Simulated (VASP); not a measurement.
# TePtSe3 (R32) in VASP: further runs

Runs on TePtSe3. Level: PBE. Tasks: relaxation of cell and atoms, single point.

Everything below comes from runs of VASP 6.6.1. Logs are shortened: lines on timing, memory, paths and dates and some standing lists are left out, and cuts for length are marked.

### Step 1. The cell of the first run

It takes space group R32 (No. 155, trigonal). Conventional cell: a = 7.224 Å, b = 7.224 Å, c = 8.615 Å, α = 90.00°, β = 90.00°, γ = 120.00°. Within 4.0 Å of Te (site symmetry 32) lie 9 Se at 3.05 to 3.59 Å. Within 3.4 Å of Pt (site symmetry 32) lie 6 Se at 2.59 Å. Within 3.4 Å of Se (site symmetry 2) lie 2 Pt at 2.59 Å and 1 Te at 3.05 Å and 2 Se at 3.08 Å.

The cell was generated, and may not be a known phase.

### Step 2. Relaxation of cell and atoms, PBE

File INCAR:

```
SYSTEM = TePtSe3
PREC     = Accurate       ! precision mode
ENCUT    = 600            ! plane-wave cutoff, eV
EDIFF    = 1E-7           ! SCF threshold, eV
ISMEAR   = 0              ! smearing method
SIGMA    = 0.1            ! smearing width, eV
LREAL    = .FALSE.        ! projectors in reciprocal space
LASPH    = .TRUE.         ! aspherical terms in the spheres
NELM     = 100            ! most SCF steps
ALGO     = Normal         ! electronic algorithm
ISIF     = 3              ! what is computed and relaxed
LWAVE    = .FALSE.        ! write WAVECAR
LCHARG   = .FALSE.        ! write CHGCAR
GGA      = PE             ! functional
IBRION   = 2              ! ionic algorithm
NSW      = 100            ! ionic steps
EDIFFG   = -0.01          ! ionic threshold
```

File KPOINTS:

```
regular mesh
0
G
  6 6 6
  0 0 0
```

File POSCAR:

```
TePtSe3
1.0
    3.6120561200      2.0854215800      2.8717453000
   -3.6120561200      2.0854215800      2.8717453000
    0.0000000000     -4.1708431500      2.8717453000
Te Pt Se
1 1 3
Direct
    0.5000000000      0.5000000000      0.5000000000
    0.0000000000      0.0000000000      0.0000000000
    0.0780339900      0.5000000000      0.9219660100
    0.9219660100      0.0780339900      0.5000000000
    0.5000000000      0.9219660100      0.0780339900
```

Potentials or basis: VASP PAW PBE potentials, release 64 (Te, Pt, Se).

Launch:

```sh
cat potpaw_PBE.64/Te/POTCAR potpaw_PBE.64/Pt/POTCAR potpaw_PBE.64/Se/POTCAR > POTCAR
mpirun -np 1 vasp_std > vasp.out
```

OUTCAR:

```text
SYSTEM = TePtSe3
   PREC = Accurate
   ENCUT = 600
   EDIFF = 1E-7
   ISMEAR = 0
   LREAL = .FALSE.
   LASPH = .TRUE.
   NELM = 100
   ISIF = 3
   GGA = PE
   IBRION = 2
   NSW = 100
   EDIFFG = -0.01

 ion  position               nearest neighbor table
   1  0.500  0.500  0.500-   4 3.05   3 3.05   5 3.05
   2  0.000  0.000  0.000-   5 2.59   3 2.59   4 2.59   4 2.59   3 2.59   5 2.59
   3  0.078  0.500  0.922-   2 2.59   2 2.59   1 3.05
   4  0.922  0.078  0.500-   2 2.59   2 2.59   1 3.05
   5  0.500  0.922  0.078-   2 2.59   2 2.59   1 3.05

  LATTYP: Found a trigonal (rhomboedric) cell.
 ALAT       =     5.0638773335
 COS(alpha) =    -0.0175895080

  Lattice vectors:

 A1 = (   3.6120561200,   2.0854215800,   2.8717453000)
 A2 = (  -3.6120561200,   2.0854215800,   2.8717453000)
 A3 = (   0.0000000000,  -4.1708431500,   2.8717453000)

Analysis of symmetry for initial positions (statically):
=====================================================================
 Subroutine PRICEL returns:
 Original cell was already a primitive cell.

 Routine SETGRP: Setting up the symmetry group for a
 trigonal (rhombohedral) supercell.

 Subroutine GETGRP returns: Found  6 space group operations
 (whereof  6 operations were pure point group operations)
 out of a pool of 12 trial point group operations.

The static configuration has the point symmetry D_3 .

Analysis of symmetry for dynamics (positions and initial velocities):
=====================================================================
 Subroutine PRICEL returns:
 Original cell was already a primitive cell.

 Routine SETGRP: Setting up the symmetry group for a
 trigonal (rhombohedral) supercell.

 Subroutine GETGRP returns: Found  6 space group operations
 (whereof  6 operations were pure point group operations)
 out of a pool of 12 trial point group operations.

The dynamic configuration has the point symmetry D_3 .

 Subroutine INISYM returns: Found  6 space group operations
 (whereof  6 operations are pure point group operations),
 and found     1 'primitive' translations

----------------------------------------------------------------------------------------

                                     Primitive cell

  volume of cell :     129.7913

  direct lattice vectors                    reciprocal lattice vectors
     3.612056120  2.085421580  2.871745300     0.138425313  0.079919892  0.116073432
    -3.612056120  2.085421580  2.871745300    -0.138425313  0.079919892  0.116073432
     0.000000000 -4.170843150  2.871745300     0.000000000 -0.159839784  0.116073432

  length of vectors
     5.063877333  5.063877333  5.063877334     0.197539358  0.197539358  0.197539358

  position of ions in fractional coordinates (direct lattice)
     0.500000000  0.500000000  0.500000000
     0.000000000  0.000000000  0.000000000
     0.078033990  0.500000000  0.921966010
     0.921966010  0.078033990  0.500000000
     0.500000000  0.921966010  0.078033990

  ion indices of the primitive-cell ions
   primitive index   ion index
                 1           1
                 2           2
                 3           3
                 4           4
                 5           5

----------------------------------------------------------------------------------------

 KPOINTS: regular mesh

Automatic generation of k-mesh.
 Grid dimensions read from file:
 generate k-points for:    6    6    6

 Generating k-lattice:

  Cartesian coordinates                     Fractional coordinates (reciprocal lattice)
     0.023070886  0.013319982  0.019345572     0.166666667  0.000000000  0.000000000
    -0.023070886  0.013319982  0.019345572     0.000000000  0.166666667  0.000000000
     0.000000000 -0.026639964  0.019345572    -0.000000000 -0.000000000  0.166666667

  Length of vectors
     0.032923226  0.032923226  0.032923226

  Shift w.r.t. Gamma in fractional coordinates (k-lattice)
     0.000000000  0.000000000  0.000000000

 Subroutine IBZKPT returns following result:
 ===========================================

 Found     32 irreducible k-points:

 Following reciprocal coordinates:
            Coordinates               Weight
  0.000000  0.000000  0.000000      1.000000
  0.166667  0.000000  0.000000      6.000000
  0.333333 -0.000000  0.000000      6.000000
  0.500000  0.000000  0.000000      3.000000
  0.166667  0.166667  0.000000      6.000000
  0.333333  0.166667  0.000000     12.000000
[... 16 lines left out ...]
  0.500000  0.500000  0.166667      6.000000
 -0.333333  0.500000  0.166667     12.000000
 [... further k-points ...]
   k-points           NKPTS =     32   k-points in BZ     NKDIM =     32   number of bands    NBANDS=     21
   number of dos      NEDOS =    301   number of ions     NIONS =      5
   total plane-waves  NPLWV =  64000
   dimension x,y,z NGX =    40 NGY =   40 NGZ =   40
   dimension x,y,z NGXF=    80 NGYF=   80 NGZF=   80
   ions per type =               1   1   3
   NGX,Y,Z   is equivalent  to a cutoff of  13.13, 13.13, 13.13 a.u.
   NGXF,Y,Z  is equivalent  to a cutoff of  26.26, 26.26, 26.26 a.u.
 SYSTEM =  TePtSe3
   PREC   = accura    normal or accurate (medium, high low for compatibility)
   ISTART =      0    job   : 0-new  1-cont  2-samecut
   ICHARG =      2    charge: 1-file 2-atom 10-const
   ISPIN  =      1    spin polarized calculation?
   LNONCOLLINEAR =      F non collinear calculations
   LSORBIT =      F    spin-orbit coupling
   LASPH  =      T    aspherical Exc in radial PAW
   ENCUT  =  600.0 eV  44.10 Ry    6.64 a.u.  10.11 10.11 10.11*2*pi/ulx,y,z
   NELM   =    100;   NELMIN=  2; NELMDL= -5     # of ELM steps
   EDIFF  = 0.1E-06   stopping-criterion for ELM
   LREAL  =      F    real-space projection
   EDIFFG = -.1E-01   stopping-criterion for IOM
   NSW    =    100    number of steps for IOM
   IBRION =      2    ionic relax: 0-MD 1-quasi-New 2-CG
   NFREE  =      1    steps in history (QN), initial steepest desc. (CG)
   ISIF   =      3    stress and relaxation
   ISYM   =      2    0-nonsym 1-usesym 2-fastsym
   POTIM  = 0.5000    time-step for ionic-motion
   TEBEG  =    0.0;   TEEND  =   0.0 temperature during run
   PSTRESS=    0.0 pullay stress
   NELECT =      34.0000    total number of electrons
   NUPDOWN=      -1.0000    fix difference up-down
   EMIN   =  10.00;   EMAX   =-10.00  energy-range for DOS
   EFERMI =   0.00;   METHOD = LEGACY
   ISMEAR =     0;   SIGMA  =   0.10  broadening in eV -4-tet -1-fermi 0-gaus
   EFERMI_NEDOS =   21; number of points for ismear=-14 and -15
   IALGO  =     38    algorithm
   IMIX   =      4    mixing-type and parameters
     AMIX     =   0.40;   BMIX     =  1.00
     AMIX_MAG =   1.60;   BMIX_MAG =  1.00
  volume/ion in A,a.u.               =      25.96       175.17
  Fermi-wavevector in a.u.,A,eV,Ry     =   1.047497  1.979482 14.928981  1.097249
  Thomas-Fermi vector in A             =   2.182379
   LORBIT       =      0    0 simple, 1 ext, 2 COOP (PROOUT), +10 PAW based schemes
   GGA     = PE    functional components
   LHFCALC =     F    Hartree Fock is set to
   AEXX    =    0.0000 exact exchange contribution
   IVDW    =     0    specifies the selected vdW correction
   LEPSILON=     F    determine dielectric tensor
   LRPA    =     F    only Hartree local field effects (RPA)
 conjugate gradient relaxation of ions
 non-spin polarized calculation
 Gauss-broadening in eV      SIGMA  =   0.10
  energy-cutoff  :      600.00
  volume of cell :      129.79
 maximum number of plane-waves:      4374
   NGX = 21   NGY = 21   NGZ = 21

--------------------------------------- Ionic step        1  -------------------------------------------

 number of electron      34.0000000 magnetization

 Free energy of the ion-electron system (eV)
  ---------------------------------------------------
  ext. energy  EPLUGINS =         0.00000000
  ---------------------------------------------------
  free energy    TOTEN  =       -18.31244978 eV

  energy without entropy =      -18.28808880  energy(sigma->0) =      -18.30026929

------------------------ aborting loop because EDIFF is reached ----------------------------------------

  FORCE on cell =-STRESS in cart. coord.  units (eV):
  Direction    XX          YY          ZZ          XY          YZ          ZX
  --------------------------------------------------------------------------------------
  -------------------------------------------------------------------------------------
  Total       -3.7707488     -3.7707488     -0.2293816      0.0000000     -0.0000000     -0.0000000
  in kB      -46.5471040    -46.5471042     -2.8315458      0.0000000     -0.0000000     -0.0000000
  external PRESSURE =     -31.9752513 kB  Pullay stress =       0.0000000 kB
[... 98 lines left out ...]
  FREE ENERGIE OF THE ION-ELECTRON SYSTEM (eV)
  ---------------------------------------------------
  free  energy   TOTEN  =       -18.4411375191 eV

  energy  without entropy=      -18.4171285497  energy(sigma->0) =      -18.42913303

 E-fermi :   4.9842     XC(G=0):  -9.8072

 val. band max:        4.9822056766   @ k =   0.5000   0.0000   0.0000
 cond. band min:       4.9915115614   @ k =  -0.3333   0.3333   0.1667
 fundamental gap:      0.0093058848
 Fermi energy:         4.9841809824

 k-point     1 :       0.0000    0.0000    0.0000
  band No.  band energies     occupation
      1      -9.7906      2.00000
      2      -7.7823      2.00000
      3      -7.7823      2.00000
      4      -5.4691      2.00000
      5      -0.7125      2.00000
      6      -0.7125      2.00000
[... 550 lines left out ...]
      5      -1.4517      2.00000
      6      -0.3859      2.00000
[... 13 lines left out ...]
     20       7.0175      0.00000
     21       7.3565      0.00000

 [... further k-points ...]

[... ionic steps 4 to 14 ...]

--------------------------------------- Ionic step       15  -------------------------------------------

 number of electron      33.9999999 magnetization

------------------------ aborting loop because EDIFF is reached ----------------------------------------

  FORCE on cell =-STRESS in cart. coord.  units (eV):
  Direction    XX          YY          ZZ          XY          YZ          ZX
  --------------------------------------------------------------------------------------
  -------------------------------------------------------------------------------------
  Total        0.1501871      0.1501871      0.2647001      0.0000000      0.0000000     -0.0000000
  in kB        1.9164253      1.9164253      3.3776408      0.0000000      0.0000000     -0.0000000
  external PRESSURE =       2.4034972 kB  Pullay stress =       0.0000000 kB
[... 63 lines left out ...]
  energy  without entropy=      -18.6929841991  energy(sigma->0) =      -18.70527187

--------------------------------------- Ionic step       17  -------------------------------------------

 number of electron      33.9999999 magnetization

 Free energy of the ion-electron system (eV)
  ---------------------------------------------------
  ext. energy  EPLUGINS =         0.00000000
  ---------------------------------------------------
  free energy    TOTEN  =       -18.71814347 eV

  energy without entropy =      -18.69363439  energy(sigma->0) =      -18.70588893

 E-fermi :   4.7806     XC(G=0):  -9.7404

 val. band max:        4.7593037488   @ k =  -0.3333   0.3333   0.0000
 cond. band min:       4.7813866928   @ k =   0.5000   0.5000   0.5000
 fundamental gap:      0.0220829440
 Fermi energy:         4.7805660588

 k-point     1 :       0.0000    0.0000    0.0000
  band No.  band energies     occupation
      1      -9.8375      2.00000
      2      -7.8960      2.00000
      3      -7.8960      2.00000
      4      -5.6249      2.00000
      5      -0.7738      2.00000
      6      -0.7738      2.00000
[... 550 lines left out ...]
      5      -1.5617      2.00000
      6      -0.4741      2.00000
[... 13 lines left out ...]
     20       6.7418      0.00000
     21       7.0493      0.00000

 [... further k-points ...]

------------------------ aborting loop because EDIFF is reached ----------------------------------------

  FORCE on cell =-STRESS in cart. coord.  units (eV):
  Direction    XX          YY          ZZ          XY          YZ          ZX
  --------------------------------------------------------------------------------------
  -------------------------------------------------------------------------------------
  Total        0.0243927      0.0243927      0.0154933      0.0000000      0.0000000     -0.0000000
  in kB        0.3102217      0.3102217      0.1970410      0.0000000      0.0000000     -0.0000000
  external PRESSURE =       0.2724948 kB  Pullay stress =       0.0000000 kB
[... 20 lines left out ...]
  FREE ENERGIE OF THE ION-ELECTRON SYSTEM (eV)
  ---------------------------------------------------
  free  energy   TOTEN  =       -18.7181434655 eV

  energy  without entropy=      -18.6936343924  energy(sigma->0) =      -18.70588893

 reached required accuracy - stopping structural energy minimisation
```

Wall time 8.2 min (1 thread of AMD EPYC 9R45 (Zen 5), shared host); peak memory 0.31 GiB.

What came out:

```yaml
Free_energy: -18.7181 eV
Relaxed_volume: 25.20 Å³/atom
Relaxed_cell: a = 5.083 Å, b = 5.083 Å, c = 5.083 Å, α = 80.00°, β = 80.00°, γ = 80.00°
Space_group_after_relaxing_to_0.1_Å: R32 (No. 155)
Energy_gained_by_relaxing: 81.1 meV/atom
Ionic_steps: 17
Pressure_after_relaxing: 0.0 GPa
Largest_force_after_relaxing: 0.009 eV/Å
Band_gap_on_the_k_mesh: zero (bands 17 and 18 overlap by 1.22 eV)
```

Forces in eV/Å, atoms in the order of the input:
```
Te   0.000  0.000  0.000
Pt   0.000  0.000  0.000
Se  -0.004 -0.008  0.000
Se   0.009  0.000  0.000
Se  -0.004  0.008  0.000
```

Step by step:
| step | energy change (eV) | largest force (eV/Å) | pressure (GPa) | volume (Å³) |
| --- | --- | --- | --- | --- |
| 1 | 0.0000 | 0.2991 | -3.20 | 129.79 |
| 2 | -0.1244 | 0.2260 | 2.26 | 120.25 |
| 3 | -0.1287 | 0.2400 | 1.31 | 121.62 |
| 4 | -0.2036 | 0.2218 | 1.06 | 122.26 |
| 5 | -0.3409 | 0.0087 | 1.02 | 123.59 |
| 6 | 0.0991 | 1.4515 | 4.82 | 123.69 |
| 7 | -0.3590 | 0.0726 | 1.11 | 123.78 |
| 8 | -0.3526 | 0.4676 | 1.87 | 124.04 |
| 9 | -0.3709 | 0.2018 | 1.34 | 123.93 |
| 10 | -0.3683 | 0.3427 | 1.60 | 124.01 |
| 11 | -0.3175 | 0.0852 | -3.22 | 133.72 |
| 12 | -0.3864 | 0.2506 | -0.24 | 127.21 |
| 13 | -0.3995 | 0.1230 | -0.17 | 126.63 |
| 14 | -0.4040 | 0.0024 | -0.07 | 126.04 |
| 15 | -0.4051 | 0.0144 | 0.24 | 125.56 |
| 16 | -0.4051 | 0.0144 | 0.24 | 125.56 |
| 17 | -0.4057 | 0.0088 | 0.03 | 125.98 |

Final structure:
```
Te Pt Se
1.0
     3.26731    1.88638    3.40664
    -3.26731    1.88638    3.40664
     0.00000   -3.77277    3.40664
Te Pt Se
1 1 3
Direct
  0.50000 0.50000 0.50000
  0.00000 0.00000 0.00000
  0.08460 0.50000 0.91540
  0.91540 0.08460 0.50000
  0.50000 0.91540 0.08460
```

Caveat: spin-orbit coupling is left out, which moves the levels of the heavy elements.

### Step 3. Single point, PBE

This run uses another cell than the first one, of 25.19 Å³/atom.

File INCAR:

```
PREC = Accurate
ENCUT = 520
EDIFF = 1E-7
ISMEAR = 0
SIGMA = 0.1
LREAL = F
LASPH = T
NELM = 80
ALGO = Normal
ISIF = 2
LWAVE = F
LCHARG = T
GGA = PE
LELF = T
LVHAR = T
NBANDS = 25
```

File KPOINTS:

```
Automatic mesh
0
Gamma
  12 12 12
```

File POSCAR:

```
TePtSe3
1.0
    3.2705871327      1.8882743634      3.3993006325
   -3.2705871327      1.8882743634      3.3993006325
    0.0000000000     -3.7765487211      3.3993006358
Te Pt Se
1 1 3
Direct
    0.5000000000      0.5000000000      0.5000000000
    0.0000000000      0.0000000000      0.0000000000
    0.0841035613      0.5000000000      0.9158964387
    0.9158964387      0.0841035613      0.5000000000
    0.5000000000      0.9158964387      0.0841035613
```

Potentials or basis: VASP PAW PBE potentials, release 64 (Te, Pt, Se).

Launch:

```sh
cat potpaw_PBE.64/Te/POTCAR potpaw_PBE.64/Pt/POTCAR potpaw_PBE.64/Se/POTCAR > POTCAR
mpirun -np 1 vasp_std > vasp.out
```

It took 5.2 min on 1 thread of AMD EPYC 9R45 (Zen 5), shared host; peak memory 0.67 GiB.

Results (log left out):

* Free energy: -18.7214 eV
* Pressure: 0.0 GPa
* Largest force: 0.009 eV/Å
* Band gap on the k mesh: zero (bands 17 and 18 overlap by 1.23 eV)

Forces in eV/Å, atoms in the order of the input:
```
Te   0.000  0.000  0.000
Pt   0.000  0.000  0.000
Se   0.005  0.008  0.000
Se  -0.009  0.000  0.000
Se   0.005 -0.008  0.000
```

Levels at points of the mesh, in eV from the Fermi level:
```tsv
k point	band 14	band 15	band 16	band 17	band 18	band 19	band 20	band 21
(0.00, 0.00, 0.00)	-1.62	-1.15	-1.06	-0.98	-0.31	-0.31	1.73	2.45
(0.50, 0.00, 0.00)	-1.95	-1.49	-1.13	-0.65	-0.41	-0.02	1.65	2.08
(0.50, 0.50, 0.00)	-1.57	-1.15	-0.51	-0.31	0.36	1.48	2.24	2.82
(0.50, 0.50, 0.50)	-0.19	0.03	0.03	0.75	1.68	1.68	2.92	2.92
```

Caveat: spin-orbit coupling is left out, which moves the levels of the heavy elements.

The gap in the log of VASP goes by the Fermi energy; the results here count the filled bands.